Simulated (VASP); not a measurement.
A run of VASP 6.6.1:

INCAR

```
SYSTEM = KNaHCl
PREC = Accurate
ENCUT = 500
EDIFF = 1E-6
ISMEAR = 0
SIGMA = 0.15
LREAL = .False.
LASPH = .True.
NELM = 120
ALGO = Normal
ISIF = 2
LWAVE = .False.
LCHARG = .True.
GGA = PE
LELF = .True.
LVHAR = .True.
NBANDS = 20
GGA_COMPAT = .False.
```

File KPOINTS:

```
regular mesh
0
Gamma
  4 4 3
  0 0 0
```

File POSCAR:

```
KNaHCl
1.0
    3.9034539065      0.0000000000      0.0000000000
   -1.9517269532      3.3804902455      0.0000000000
    0.0000000000      0.0000000000      7.1424815808
K Na H Cl
1 1 1 1
Direct
    0.3333333333      0.6666666667      0.4157992279
    0.3333333333      0.6666666667     -0.0515683376
    0.6666666667      0.3333333333      1.1720405441
    0.6666666667      0.3333333333      0.7137285956
```

Potentials or basis: VASP PAW PBE potentials, release 64 (K_sv, Na_pv, H, Cl).

Run with:

```console
$ cat potpaw_PBE.64/K_sv/POTCAR potpaw_PBE.64/Na_pv/POTCAR potpaw_PBE.64/H/POTCAR potpaw_PBE.64/Cl/POTCAR > POTCAR
$ mpirun -np 1 vasp_std > vasp.out
```

Hardware: 1 thread of Intel Xeon 8259CL, on a shared host.

Task: How long does it take, and how much memory?

Result: It took 30 s on 1 thread of Intel Xeon 8259CL, on a shared host, peak memory 0.2 GiB. Counts: scf iterations 14, k points 9.
